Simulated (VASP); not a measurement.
# Mn (P6/mmm) in VASP: notebook, part 2 of 2

VASP 6.6.1.

### 4 Relaxation of cell and atoms, PBEsol, collinear spin, ferromagnetic start

This run uses another cell than the first one: it holds 1 atom, not 3.

INCAR reads:

```
ALGO     = Normal         # electronic algorithm
EDIFF    = 1E-7           # SCF threshold, eV
EDIFFG   = -0.04          # ionic threshold
ENCUT    = 600            # plane-wave cutoff, eV
GGA      = PS             # functional
IBRION   = 2              # ionic algorithm
ISIF     = 3              # what is computed and relaxed
ISMEAR   = 0              # smearing method
ISPIN    = 2              # spin polarisation
LASPH    = T              # aspherical terms in the spheres
LCHARG   = F              # write CHGCAR
LMAXMIX  = 4              # l up to which the mixer works
LORBIT   = 11             # projections on sites
LREAL    = F              # projectors in reciprocal space
LWAVE    = F              # write WAVECAR
MAGMOM   = 2.06           # initial moments
NELM     = 150            # most SCF steps
NSW      = 90             # ionic steps
PREC     = Accurate       # precision mode
SIGMA    = 0.1            # smearing width, eV
```

KPOINTS reads:

```
k-points
0
Gamma
  9 9 8
```

POSCAR reads:

```
Mn
1.0
    2.5384469893      0.0000000000      0.0000000000
   -1.2692234946      2.1983595788      0.0000000000
    0.0000000000      0.0000000000      2.3718614056
Mn
1
Direct
    0.0000000000      0.0000000000      0.0000000000
```

The run is started by

```bash
$ cat potpaw_PBE.64/Mn_pv/POTCAR > POTCAR
$ mpirun -np 1 vasp_std > vasp.out
```

It took 2.2 min on 1 thread of Intel Xeon Platinum 8375C at 2.90GHz (Ice Lake), shared host; peak memory 0.15 GiB.

Results (log left out):

```yaml
Free_energy: -9.1260 eV
Relaxed_volume: 10.97 Å³/atom
Relaxed_cell: a = 2.449 Å, b = 2.449 Å, c = 2.111 Å, α = 90.00°, β = 90.00°, γ = 120.00°
Space_group_after_relaxing_to_0.05_Å: P6/mmm (No. 191)
Energy_gained_by_relaxing: 273.3 meV/atom
Ionic_steps: 13
Pressure_after_relaxing: 0.0 GPa
Net_moment: 0.00 μB per cell
Valence_electrons_inside_the_program's_atomic_spheres: Mn 12.10
```

Stress tensor (GPa, compression positive):
```
 0.30  0.00  0.00
 0.00  0.30  0.00
 0.00  0.00 -0.57
```

Step by step:
```tsv
step	energy change (eV)	largest force (eV/Å)	pressure (GPa)	volume (Å³)
1	0.0000	0.0000	-16.24	13.24
2	-0.1278	0.0000	10.62	10.82
3	-0.1528	0.0000	-1.57	11.33
4	-0.1529	0.0000	-3.61	11.44
5	-0.1530	0.0000	-2.71	11.39
6	-0.2128	0.0000	10.58	10.57
7	-0.1195	0.0000	42.86	9.72
8	-0.2188	0.0000	14.54	10.43
9	-0.2356	0.0000	16.74	10.35
10	-0.2371	0.0000	17.88	10.32
11	-0.2519	0.0000	13.41	10.47
12	-0.2730	0.0000	1.48	10.90
13	-0.2733	0.0000	0.01	10.97
```

Final structure:
```
Mn
1.0
     2.44937    0.00000    0.00000
    -1.22469    2.12122    0.00000
     0.00000    0.00000    2.11051
Mn
1
Direct
  0.00000 0.00000 0.00000
```

Levels at points of the mesh, in eV from the Fermi level:
Spin up:
| k point | band 4 | band 5 | band 6 | band 7 | band 8 | band 9 | band 10 | band 11 |
| --- | --- | --- | --- | --- | --- | --- | --- | --- |
| (0.00, 0.00, 0.00) | -8.40 | -4.10 | -1.31 | -1.31 | 2.04 | 2.04 | 19.86 | 24.50 |
| (0.00, 0.00, 0.50) | -3.26 | -0.74 | -0.74 | -0.49 | -0.49 | -0.30 | 8.72 | 26.13 |
Spin down:
| k point | band 4 | band 5 | band 6 | band 7 | band 8 | band 9 | band 10 | band 11 |
| --- | --- | --- | --- | --- | --- | --- | --- | --- |
| (0.00, 0.00, 0.00) | -8.40 | -4.10 | -1.31 | -1.31 | 2.04 | 2.04 | 19.86 | 24.50 |
| (0.00, 0.00, 0.50) | -3.26 | -0.74 | -0.74 | -0.49 | -0.49 | -0.30 | 8.72 | 26.13 |

Caveat: the starting moments collapsed, and a magnetic state may lie lower; the volume moved by over 15 % at a fixed basis, so the end points are rough; the PAW data sets were made with another functional, which shifts forces and pressure a little.

### 5 Single point, PBEsol

This run uses another cell than the first one: it holds 1 atom, not 3.

INCAR reads:

```
  ALGO = Normal
  EDIFF = 1E-7
  ENCUT = 520
  GGA = PS
  ISIF = 2
  ISMEAR = 0
  LASPH = T
  LCHARG = T
  LELF = T
  LREAL = F
  LVHAR = T
  LWAVE = F
  NBANDS = 12
  NELM = 100
  PREC = Accurate
  SIGMA = 0.1
```

KPOINTS reads:

```
k-points
0
Gamma
  27 27 26
```

POSCAR reads:

```
Mn
1.0
    2.4514983706      0.0000000000      0.0000000000
   -1.2257491853      2.1230598662      0.0000000000
    0.0000000000      0.0000000000      2.1025066580
Mn
1
Direct
    0.0000000000      0.0000000000      0.0000000000
```

The run is started by

```bash
$ cat potpaw_PBE.64/Mn_pv/POTCAR > POTCAR
$ mpirun -np 1 vasp_std > vasp.out
```

Wall time 82 s (1 thread of Intel Xeon Platinum 8375C at 2.90GHz (Ice Lake), shared host); peak memory 0.24 GiB.

It converged, with:

* Free energy: -9.1125 eV
* Pressure: 0.5 GPa

Stress tensor (GPa, compression positive):
```
0.09 0.00 0.00
0.00 0.09 0.00
0.00 0.00 1.45
```

Levels at points of the mesh, in eV from the Fermi level:
```
           k point  band 2  band 3  band 4  band 5  band 6  band 7  band 8  band 9  band 10  band 11
(0.00, 0.00, 0.00)  -47.66  -47.34   -8.46   -4.21   -1.34   -1.34    2.00    2.00    19.77    24.68
(0.00, 0.00, 0.50)  -47.48  -47.48   -3.27   -0.85   -0.85   -0.50   -0.50   -0.31     8.75    26.14
```

Caveat: the PAW data sets were made with another functional, which shifts forces and pressure a little; the run has no spin polarisation.

### 6 Relaxation of cell and atoms, PBEsol

This run uses another cell than the first one: it holds 1 atom, not 3.

INCAR reads:

```
PREC = Accurate
ENCUT = 600
EDIFF = 1E-7
ISMEAR = 0
SIGMA = 0.1
LREAL = False
LASPH = True
NELM = 100
ALGO = Normal
ISIF = 3
LWAVE = False
LCHARG = False
GGA = PS
IBRION = 2
NSW = 100
EDIFFG = -0.01
```

KPOINTS reads:

```
Automatic mesh
0
Gamma
  27 27 26
```

POSCAR reads:

```
Mn
1.0
    2.4509073916      0.0000000000      0.0000000000
   -1.2254536958      2.1225480635      0.0000000000
    0.0000000000      0.0000000000      2.1060782480
Mn
1
Direct
    0.0000000000      0.0000000000      0.0000000000
```

Potentials or basis: VASP PAW PBE potentials, release 64 (Mn_pv).

The run is started by

```bash
$ cat potpaw_PBE.64/Mn_pv/POTCAR > POTCAR
$ mpirun -np 1 vasp_std > vasp.out
```

Run time: 2.6 min. Hardware: 1 thread of Intel Xeon Platinum 8375C at 2.90GHz (Ice Lake), shared host; peak memory 0.26 GiB.

It converged, with:

- Free energy: -9.1126 eV
- Relaxed volume: 10.96 Å³/atom
- Relaxed cell: a = 2.451 Å, b = 2.451 Å, c = 2.107 Å, α = 90.00°, β = 90.00°, γ = 120.00°
- Space group after relaxing (to 0.05 Å): P6/mmm (No. 191)
- Energy gained by relaxing: 0.0 meV/atom
- Ionic steps: 3
- Pressure after relaxing: 0.0 GPa

Final structure:
```yaml
crystal:
  lattice:
    - [2.45096, 0.00000, 0.00000]
    - [-1.22548, 2.12260, 0.00000]
    - [0.00000, 0.00000, 2.10658]
  atoms:
    - { symbol: Mn, position: [0.00000, 0.00000, 0.00000] }
```

Levels at points of the mesh, in eV from the Fermi level:
| k point | band 4 | band 5 | band 6 | band 7 | band 8 | band 9 |
| --- | --- | --- | --- | --- | --- | --- |
| (0.00, 0.00, 0.00) | -8.45 | -4.20 | -1.33 | -1.33 | 1.99 | 1.99 |
| (0.00, 0.00, 0.50) | -3.29 | -0.83 | -0.83 | -0.50 | -0.50 | -0.33 |

Caveat: the PAW data sets were made with another functional, which shifts forces and pressure a little; the run has no spin polarisation. Spin polarisation is off, so any magnetic state and its effect on volume and gap are missing.

### 7 The runs side by side

```csv
task,cell,k mesh,cutoff (eV),gap on the mesh (eV),pressure (GPa),relaxed volume (Å³/atom)
relaxation of cell and atoms,"relaxed from a = 3.850, b = 3.850, c = 2.423 Å, angles 90.0, 90.0, 120.0°, 3 atoms",15 × 15 × 18,600,none,0.0,10.39
single point,"a = 2.451, b = 2.451, c = 2.103 Å, angles 90.0, 90.0, 120.0°, 1 atom",27 × 27 × 26,520,none,0.5,-
relaxation of cell and atoms,"relaxed from a = 2.451, b = 2.451, c = 2.106 Å, angles 90.0, 90.0, 120.0°, 1 atom",27 × 27 × 26,600,none,0.0,10.96
```

Alike in all rows: level PBEsol; potentials or basis VASP PAW PBE potentials, release 64 (Mn_pv); no spin polarisation; smearing gaussian 0.1 eV.

Caveats: the PAW data sets were made with another functional, which shifts forces and pressure a little; the run has no spin polarisation.

Total energies depend on the potentials used, so only differences within one code and one set of settings carry meaning.
